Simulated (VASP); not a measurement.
# SiF2 in VASP: notebook

SiF2 is run at these levels: PBE; tasks: single point, relaxation of cell and atoms.

Everything below comes from runs of VASP 6.6.1. Logs are shortened: lines on timing, memory, paths and dates and some standing lists are left out, and cuts for length are marked.

## Step 1: The cell of the first run

It takes space group Immm (No. 71, orthorhombic). The conventional cell has a = 3.812 Å, b = 3.885 Å, c = 5.438 Å, α = 90.00°, β = 90.00°, γ = 90.00°. Within 3.1 Å of Si (site symmetry mmm) lie 8 F at 2.35 to 2.36 Å. Within 3.1 Å of F (site symmetry mm2) lie 4 Si at 2.35 to 2.36 Å and 6 F at 2.69 to 2.74 Å.

The cell was generated, and may not be a known phase.

## Step 2: Single point, PBE

INCAR reads:

```
PREC = Accurate
ENCUT = 600
EDIFF = 1E-6
ISMEAR = 0
SIGMA = 0.2
LREAL = F
LASPH = T
NELM = 120
ALGO = Normal
ISIF = 2
LWAVE = F
LCHARG = F
GGA = PE
NBANDS = 16
GGA_COMPAT = F
```

KPOINTS reads:

```
Automatic mesh
0
Gamma
  7 7 7
```

POSCAR reads:

```
SiF2
1.0
   -1.9057762763      1.9423507907      2.7188714640
    1.9057762763     -1.9423507907      2.7188714640
    1.9057762763      1.9423507907     -2.7188714640
Si F
1 2
Direct
    0.5000000000      0.5000000000      0.0000000000
    0.2476765758      0.7476765758      0.5000000000
    0.7523234242      0.2523234242      0.5000000000
```

Potentials or basis: VASP PAW PBE potentials, release 64 (Si, F).

Started as:

```sh
$ cat potpaw_PBE.64/Si/POTCAR potpaw_PBE.64/F/POTCAR > POTCAR
$ mpirun -np 1 vasp_std > vasp.out
```

OUTCAR:

```text
PREC = Accurate
   ENCUT = 600
   EDIFF = 1E-6
   ISMEAR = 0
   LREAL = F
   LASPH = T
   NELM = 120
   ISIF = 2
   GGA = PE

 ion  position               nearest neighbor table
   1  0.500  0.500  0.000-   3 2.35   2 2.35   3 2.35   2 2.35   2 2.36   2 2.36   3 2.36   3 2.36

   2  0.248  0.748  0.500-   1 2.35   1 2.35   1 2.36   1 2.36
   3  0.752  0.252  0.500-   1 2.35   1 2.35   1 2.36   1 2.36

  LATTYP: Found a body centered orthorhombic cell.
 ALAT       =     3.8115525526
 B/A-ratio  =     1.0191913998
 C/A-ratio  =     1.4266477644

  Lattice vectors:

 A1 = (  -1.9057762763,   1.9423507907,   2.7188714640)
 A2 = (   1.9057762763,  -1.9423507907,   2.7188714640)
 A3 = (   1.9057762763,   1.9423507907,  -2.7188714640)

Analysis of symmetry for initial positions (statically):
=====================================================================
 Subroutine PRICEL returns:
 Original cell was already a primitive cell.

 Routine SETGRP: Setting up the symmetry group for a
 body centered orthorhombic supercell.

 Subroutine GETGRP returns: Found  8 space group operations
 (whereof  8 operations were pure point group operations)
 out of a pool of  8 trial point group operations.

The static configuration has the point symmetry D_2h.

Analysis of symmetry for dynamics (positions and initial velocities):
=====================================================================
 Subroutine PRICEL returns:
 Original cell was already a primitive cell.

 Routine SETGRP: Setting up the symmetry group for a
 body centered orthorhombic supercell.

 Subroutine GETGRP returns: Found  8 space group operations
 (whereof  8 operations were pure point group operations)
 out of a pool of  8 trial point group operations.

The dynamic configuration has the point symmetry D_2h.

 Subroutine INISYM returns: Found  8 space group operations
 (whereof  8 operations are pure point group operations),
 and found     1 'primitive' translations

----------------------------------------------------------------------------------------

                                     Primitive cell

  volume of cell :      40.2576

  direct lattice vectors                    reciprocal lattice vectors
    -1.905776276  1.942350791  2.718871464     0.000000000  0.257420031  0.183899830
     1.905776276 -1.942350791  2.718871464     0.262360281  0.000000000  0.183899830
     1.905776276  1.942350791 -2.718871464     0.262360281  0.257420031  0.000000000
[... 86 lines left out ...]
   EDIFF  = 0.1E-05   stopping-criterion for ELM
   LREAL  =      F    real-space projection
   EDIFFG = 0.1E-04   stopping-criterion for IOM
   NSW    =      0    number of steps for IOM
   IBRION =     -1    ionic relax: 0-MD 1-quasi-New 2-CG
   NFREE  =      0    steps in history (QN), initial steepest desc. (CG)
   ISIF   =      2    stress and relaxation
   ISYM   =      2    0-nonsym 1-usesym 2-fastsym
   POTIM  = 0.5000    time-step for ionic-motion
   TEBEG  =    0.0;   TEEND  =   0.0 temperature during run
   PSTRESS=    0.0 pullay stress
   NELECT =      18.0000    total number of electrons
   NUPDOWN=      -1.0000    fix difference up-down
   EMIN   =  10.00;   EMAX   =-10.00  energy-range for DOS
   EFERMI =   0.00;   METHOD = LEGACY
   ISMEAR =     0;   SIGMA  =   0.20  broadening in eV -4-tet -1-fermi 0-gaus
   EFERMI_NEDOS =   21; number of points for ismear=-14 and -15
   IALGO  =     38    algorithm
   IMIX   =      4    mixing-type and parameters
     AMIX     =   0.40;   BMIX     =  1.00
     AMIX_MAG =   1.60;   BMIX_MAG =  1.00
  volume/ion in A,a.u.               =      13.42        90.56
  Fermi-wavevector in a.u.,A,eV,Ry     =   1.251842  2.365639 21.321810  1.567109
  Thomas-Fermi vector in A             =   2.385771
   LORBIT       =      0    0 simple, 1 ext, 2 COOP (PROOUT), +10 PAW based schemes
   GGA     = PE    functional components
   LHFCALC =     F    Hartree Fock is set to
   AEXX    =    0.0000 exact exchange contribution
   IVDW    =     0    specifies the selected vdW correction
   LEPSILON=     F    determine dielectric tensor
   LRPA    =     F    only Hartree local field effects (RPA)
 non-spin polarized calculation
 Gauss-broadening in eV      SIGMA  =   0.20
  energy-cutoff  :      600.00
  volume of cell :       40.26
 maximum number of plane-waves:      1363
   NGX = 15   NGY = 15   NGZ = 15

 number of electron      17.9999995 magnetization

 Free energy of the ion-electron system (eV)
  ---------------------------------------------------
  ext. energy  EPLUGINS =         0.00000000
  ---------------------------------------------------
  free energy    TOTEN  =       -13.75252702 eV

  energy without entropy =      -13.75252702  energy(sigma->0) =      -13.75252702

 E-fermi :   3.3665     XC(G=0):  -9.5352

 val. band max:        2.4783063594   @ k =  -0.4286   0.4286   0.2857
 cond. band min:       5.4987852563   @ k =  -0.4286   0.4286  -0.0000
 fundamental gap:      3.0204788968
 Fermi energy:         3.3665045820

 k-point     1 :       0.0000    0.0000    0.0000
  band No.  band energies     occupation
      1     -20.3959      2.00000
      2     -19.2968      2.00000
      3      -2.0219      2.00000
      4      -2.0209      2.00000
      5      -1.9749      2.00000
      6      -1.6349      2.00000
[... 433 lines left out ...]
      3      -4.7030      2.00000
      4      -2.8302      2.00000
      5      -2.7395      2.00000
      6      -0.7259      2.00000
[... 8 lines left out ...]
     15      16.2142      0.00000
     16      18.3867      0.00000

 [... further k-points ...]

------------------------ aborting loop because EDIFF is reached ----------------------------------------

  FORCE on cell =-STRESS in cart. coord.  units (eV):
  Direction    XX          YY          ZZ          XY          YZ          ZX
  --------------------------------------------------------------------------------------
  -------------------------------------------------------------------------------------
  Total       -0.0740143     -0.1246712     -0.0781833     -0.0000000      0.0000000      0.0000000
  in kB       -2.9456298     -4.9616754     -3.1115483     -0.0000000      0.0000000      0.0000000
  external PRESSURE =      -3.6729512 kB  Pullay stress =       0.0000000 kB

 VOLUME and BASIS-vectors are now :
 -----------------------------------------------------------------------------
  energy-cutoff  :      600.00
  volume of cell :       40.26
      direct lattice vectors                 reciprocal lattice vectors
    -1.905776276  1.942350791  2.718871464     0.000000000  0.257420031  0.183899830
     1.905776276 -1.942350791  2.718871464     0.262360281  0.000000000  0.183899830
     1.905776276  1.942350791 -2.718871464     0.262360281  0.257420031  0.000000000

 POSITION                                       TOTAL-FORCE (eV/Angst)
 -----------------------------------------------------------------------------------
      0.00000      0.00000      2.71887        -0.000000      0.000000     -0.000000
      1.90578      0.00000      1.34680         0.000000      0.000000      0.053178
      0.00000      1.94235      1.37207        -0.000000     -0.000000     -0.053178
 -----------------------------------------------------------------------------------
    total drift:                                0.000000      0.000000      0.000000

  FREE ENERGIE OF THE ION-ELECTRON SYSTEM (eV)
  ---------------------------------------------------
  free  energy   TOTEN  =       -13.7525270168 eV

  energy  without entropy=      -13.7525270168  energy(sigma->0) =      -13.75252702
```

Wall time 18 s (1 thread of Intel Xeon (Emerald Rapids), shared host); peak memory 0.19 GiB.

What came out:

| Item | Value |
| --- | --- |
| Free energy | -13.7525 eV |
| Pressure | -0.4 GPa |
| Largest force | 0.053 eV/Å |
| Band gap on the k mesh | 3.02 eV (least direct gap 3.40 eV) |

Forces in eV/Å, atoms in the order of the input:
```
Si   0.000  0.000  0.000
F    0.000  0.000  0.053
F    0.000  0.000 -0.053
```

## Step 3: Single point, PBE

INCAR is that of step 2.

KPOINTS reads:

```
Automatic mesh
0
Gamma
  6 6 6
```

POSCAR reads:

```
SiF2
1.0
    0.0000000000      2.7202967139      2.7202967139
    2.7202967139      0.0000000000      2.7202967139
    2.7202967139      2.7202967139      0.0000000000
Si F
1 2
Direct
    0.5000000000      0.5000000000      0.5000000000
    0.2500000000      0.2500000000      0.2500000000
    0.7500000000      0.7500000000      0.7500000000
```

Potentials or basis: VASP PAW PBE potentials, release 64 (Si, F).

Started as:

```sh
$ cat potpaw_PBE.64/Si/POTCAR potpaw_PBE.64/F/POTCAR > POTCAR
$ mpirun -np 1 vasp_std > vasp.out
```

OUTCAR:

```text
PREC = Accurate
   ENCUT = 600
   EDIFF = 1E-6
   ISMEAR = 0
   LREAL = F
   LASPH = T
   NELM = 120
   ISIF = 2
   GGA = PE

 ion  position               nearest neighbor table
   1  0.500  0.500  0.500-   2 2.36   2 2.36   2 2.36   2 2.36   3 2.36   3 2.36   3 2.36   3 2.36

   2  0.250  0.250  0.250-   1 2.36   1 2.36   1 2.36   1 2.36
   3  0.750  0.750  0.750-   1 2.36   1 2.36   1 2.36   1 2.36

  LATTYP: Found a face centered cubic cell.
 ALAT       =     5.4405934278

  Lattice vectors:

 A1 = (   0.0000000000,   2.7202967139,   2.7202967139)
 A2 = (   2.7202967139,   0.0000000000,   2.7202967139)
 A3 = (   2.7202967139,   2.7202967139,   0.0000000000)

Analysis of symmetry for initial positions (statically):
=====================================================================
 Subroutine PRICEL returns:
 Original cell was already a primitive cell.

 Routine SETGRP: Setting up the symmetry group for a
 face centered cubic supercell.

 Subroutine GETGRP returns: Found 48 space group operations
 (whereof 48 operations were pure point group operations)
 out of a pool of 48 trial point group operations.

[... 154 lines left out ...]

 E-fermi :   3.4386     XC(G=0):  -9.5346

 val. band max:        2.4621423510   @ k =  -0.3333   0.3333   0.1667
 cond. band min:       5.4839752601   @ k =   0.5000   0.5000   0.0000
 fundamental gap:      3.0218329091
 Fermi energy:         3.4385918758

 k-point     1 :       0.0000    0.0000    0.0000
  band No.  band energies     occupation
      1     -20.3964      2.00000
      2     -19.2973      2.00000
      3      -2.0003      2.00000
      4      -2.0003      2.00000
      5      -2.0003      2.00000
      6      -1.6541      2.00000
[... 281 lines left out ...]
      3      -5.0490      2.00000
      4      -3.2455      2.00000
      5      -2.4508      2.00000
      6      -1.1872      2.00000
[... 8 lines left out ...]
     15      16.0138      0.00000
     16      17.9228      0.00000

------------------------ aborting loop because EDIFF is reached ----------------------------------------

  FORCE on cell =-STRESS in cart. coord.  units (eV):
  Direction    XX          YY          ZZ          XY          YZ          ZX
  --------------------------------------------------------------------------------------
  -------------------------------------------------------------------------------------
  Total       -0.0926710     -0.0926710     -0.0926710      0.0000000      0.0000000     -0.0000000
  in kB       -3.6878694     -3.6878694     -3.6878694      0.0000000      0.0000000     -0.0000000
  external PRESSURE =      -3.6878694 kB  Pullay stress =       0.0000000 kB

 VOLUME and BASIS-vectors are now :
 -----------------------------------------------------------------------------
  energy-cutoff  :      600.00
  volume of cell :       40.26
      direct lattice vectors                 reciprocal lattice vectors
     0.000000000  2.720296714  2.720296714    -0.183803479  0.183803479  0.183803479
     2.720296714  0.000000000  2.720296714     0.183803479 -0.183803479  0.183803479
     2.720296714  2.720296714  0.000000000     0.183803479  0.183803479 -0.183803479

 POSITION                                       TOTAL-FORCE (eV/Angst)
 -----------------------------------------------------------------------------------
      2.72030      2.72030      2.72030         0.000000     -0.000000      0.000000
      1.36015      1.36015      1.36015        -0.000000     -0.000000     -0.000000
      4.08045      4.08045      4.08045         0.000000      0.000000      0.000000
 -----------------------------------------------------------------------------------
    total drift:                               -0.000000      0.000000      0.000000

  FREE ENERGIE OF THE ION-ELECTRON SYSTEM (eV)
  ---------------------------------------------------
  free  energy   TOTEN  =       -13.7532816477 eV

  energy  without entropy=      -13.7532816477  energy(sigma->0) =      -13.75328165
```

Run time: 7.7 s. Hardware: 1 thread of Intel Xeon 8481C, shared host; peak memory 0.17 GiB.

Results:

```yaml
Free_energy: -13.7533 eV
Pressure: -0.4 GPa
Band_gap_on_the_k_mesh: 3.02 eV (least direct gap 3.30 eV)
```

Levels at points of the mesh, in eV from the valence-band top:
| k point | band 6 | band 7 | band 8 | band 9 | band 10 | band 11 | band 12 | band 13 |
| --- | --- | --- | --- | --- | --- | --- | --- | --- |
| (0.00, 0.00, 0.00) | -4.12 | -3.25 | -3.25 | -3.25 | 4.61 | 4.61 | 4.61 | 11.26 |
| (0.50, 0.00, 0.00) | -4.26 | -3.89 | -3.89 | -0.05 | 4.20 | 5.68 | 5.68 | 11.95 |
| (0.50, 0.50, 0.00) | -2.84 | -2.84 | -2.57 | -0.28 | 3.02 | 6.33 | 6.33 | 8.04 |

A k mesh can miss the band edges.

## Step 4: Relaxation of cell and atoms, PBE

This run uses another cell than the first one, of 15.19 Å³/atom.

INCAR reads:

```
ALGO = Normal
EDIFF = 1E-7
EDIFFG = -0.08
ENCUT = 600
GGA = PE
GGA_COMPAT = False
IBRION = 2
ISIF = 3
ISMEAR = 0
LASPH = True
LCHARG = False
LREAL = False
LWAVE = False
NELM = 120
NELMIN = 4
NSW = 36
PREC = Accurate
SIGMA = 0.2
```

KPOINTS reads:

```
k-points
0
Gamma
  6 6 6
```

POSCAR reads:

```
SiF2
1.0
    0.0000000000      2.8350395200      2.8350395200
    2.8350395200      0.0000000000      2.8350395200
    2.8350395200      2.8350395200      0.0000000000
Si F
1 2
Direct
    0.5000000000      0.5000000000      0.5000000000
    0.2500000000      0.2500000000      0.2500000000
    0.7500000000      0.7500000000      0.7500000000
```

Potentials or basis: VASP PAW PBE potentials, release 64 (Si, F).

Started as:

```sh
$ cat potpaw_PBE.64/Si/POTCAR potpaw_PBE.64/F/POTCAR > POTCAR
$ mpirun -np 1 vasp_std > vasp.out
```

OUTCAR:

```text
EDIFF = 1E-7
   EDIFFG = -0.08
   ENCUT = 600
   GGA = PE
   IBRION = 2
   ISIF = 3
   ISMEAR = 0
   LASPH = True
   LREAL = False
   NELM = 120
   NELMIN = 4
   NSW = 36
   PREC = Accurate

 ion  position               nearest neighbor table
   1  0.500  0.500  0.500-   2 2.46   2 2.46   2 2.46   3 2.46   3 2.46   3 2.46   3 2.46   2 2.46

   2  0.250  0.250  0.250-   1 2.46   1 2.46   1 2.46   1 2.46
   3  0.750  0.750  0.750-   1 2.46   1 2.46   1 2.46   1 2.46

  LATTYP: Found a face centered cubic cell.
 ALAT       =     5.6700790400

[... 487 lines left out ...]
  Direction    XX          YY          ZZ          XY          YZ          ZX
  --------------------------------------------------------------------------------------
  -------------------------------------------------------------------------------------
  Total       -0.2111801     -0.2111801     -0.2111801     -0.0000000      0.0000000     -0.0000000
  in kB       -8.3676658     -8.3676658     -8.3676658     -0.0000000      0.0000000     -0.0000000
  external PRESSURE =      -8.3676658 kB  Pullay stress =       0.0000000 kB

 VOLUME and BASIS-vectors are now :
 -----------------------------------------------------------------------------
  energy-cutoff  :      600.00
  volume of cell :       40.44
      direct lattice vectors                 reciprocal lattice vectors
     0.000000000  2.724225784  2.724225784    -0.183538385  0.183538385  0.183538385
     2.724225784 -0.000000000  2.724225784     0.183538385 -0.183538385  0.183538385
     2.724225784  2.724225784 -0.000000000     0.183538385  0.183538385 -0.183538385

 POSITION                                       TOTAL-FORCE (eV/Angst)
 -----------------------------------------------------------------------------------
      2.72423      2.72423      2.72423        -0.000000     -0.000000      0.000000
      1.36211      1.36211      1.36211         0.000000      0.000000      0.000000
      4.08634      4.08634      4.08634        -0.000000     -0.000000     -0.000000
 -----------------------------------------------------------------------------------
    total drift:                               -0.000000      0.000000      0.000000

  FREE ENERGIE OF THE ION-ELECTRON SYSTEM (eV)
  ---------------------------------------------------
  free  energy   TOTEN  =       -13.7673024523 eV

  energy  without entropy=      -13.7673024523  energy(sigma->0) =      -13.76730245

 reached required accuracy - stopping structural energy minimisation
```

OSZICAR:

```text
N       E                     dE             d eps       ncg     rms          rms(c)
DAV:   1     0.101704452390E+03    0.10170E+03   -0.10420E+04   416   0.140E+03
DAV:   2    -0.971596849602E+01   -0.11142E+03   -0.10513E+03   539   0.272E+02
DAV:   3    -0.153764004003E+02   -0.56604E+01   -0.56454E+01   456   0.681E+01
[... 19 lines left out ...]
DAV:   6    -0.137673037998E+02   -0.57109E-04   -0.12009E-03   431   0.338E-01    0.534E-02
DAV:   7    -0.137673060363E+02   -0.22365E-05   -0.73213E-05   431   0.907E-02    0.243E-02
DAV:   8    -0.137673013049E+02    0.47314E-05   -0.11099E-05   426   0.323E-02    0.508E-03
DAV:   9    -0.137673024260E+02   -0.11211E-05   -0.77479E-07   436   0.817E-03    0.288E-03
DAV:  10    -0.137673024523E+02   -0.26358E-07   -0.25230E-08   303   0.190E-03
   2 F= -.13767302E+02 E0= -.13767302E+02  d E =-.164709E+00
```

CONTCAR:

```text
SiF2
   1.00000000000000
     0.0000000000000000    2.7242257843654678    2.7242257843654678
     2.7242257843654678   -0.0000000000000000    2.7242257843654678
     2.7242257843654678    2.7242257843654678   -0.0000000000000000
  Si              F
     1     2
Direct
     0.5000000000000000    0.5000000000000000    0.5000000000000000
     0.2500000000000000    0.2500000000000000    0.2500000000000000
     0.7500000000000000    0.7500000000000000    0.7500000000000000

  0.00000000E+00  0.00000000E+00  0.00000000E+00
  0.00000000E+00  0.00000000E+00  0.00000000E+00
  0.00000000E+00  0.00000000E+00  0.00000000E+00
```

Run time: 11 s. Hardware: 1 thread of Intel Xeon 8481C, shared host; peak memory 0.17 GiB.

Results:

```yaml
Free_energy: -13.7673 eV
Relaxed_volume: 13.48 Å³/atom
Relaxed_cell: a = 3.853 Å, b = 3.853 Å, c = 3.853 Å, α = 60.00°, β = 60.00°, γ = 60.00°
Space_group_after_relaxing_to_0.1_Å: Fm-3m (No. 225)
Energy_gained_by_relaxing: 54.9 meV/atom
Ionic_steps: 2
Pressure_after_relaxing: -0.8 GPa
Band_gap_on_the_k_mesh: 3.03 eV (least direct gap 3.31 eV)
```

The path:
| step | energy change (eV) | largest force (eV/Å) | pressure (GPa) | volume (Å³) |
| --- | --- | --- | --- | --- |
| 1 | 0.0000 | 0.0000 | -8.55 | 45.57 |
| 2 | -0.1647 | 0.0000 | -0.84 | 40.44 |

Final structure:
```xyz
3
Lattice="0.0000 2.7242 2.7242 2.7242 0.0000 2.7242 2.7242 2.7242 0.0000" Properties=species:S:1:pos:R:3 pbc="T T T"
Si    2.7242    2.7242    2.7242
F     1.3621    1.3621    1.3621
F     4.0863    4.0863    4.0863
```

Levels at points of the mesh, in eV from the valence-band top:
| k point | band 5 | band 6 | band 7 | band 8 | band 9 | band 10 | band 11 | band 12 | band 13 |
| --- | --- | --- | --- | --- | --- | --- | --- | --- | --- |
| (0.00, 0.00, 0.00) | -4.42 | -4.11 | -3.22 | -3.22 | -3.22 | 4.61 | 4.61 | 4.61 | 11.26 |
| (0.50, 0.00, 0.00) | -4.22 | -4.22 | -3.86 | -3.86 | -0.04 | 4.21 | 5.67 | 5.67 | 11.95 |
| (0.50, 0.50, 0.00) | -5.40 | -2.81 | -2.81 | -2.54 | -0.28 | 3.03 | 6.32 | 6.32 | 8.06 |

## Step 5: The runs side by side

| task | cell | k mesh | gap on the mesh (eV) | pressure (GPa) |
| --- | --- | --- | --- | --- |
| single point | a = 3.847 Å, angles 120.6, 119.3, 90.0°, 3 atoms, atomic positions A | 7 × 7 × 7 | 3.02 | -0.4 |
| single point | a = 3.847 Å, angles 60.0°, 3 atoms, atomic positions B | 6 × 6 × 6 | 3.02 | -0.4 |
| relaxation of cell and atoms | relaxed from a = 4.009 Å, angles 60.0°, 3 atoms, atomic positions B | 6 × 6 × 6 | 3.03 | -0.8 |

Alike in all rows: level PBE; potentials or basis VASP PAW PBE potentials, release 64 (Si, F); no spin polarisation; cutoff (eV) 600; smearing gaussian 0.2 eV.

Total energies depend on the potentials used, so only differences within one code and one set of settings carry meaning.
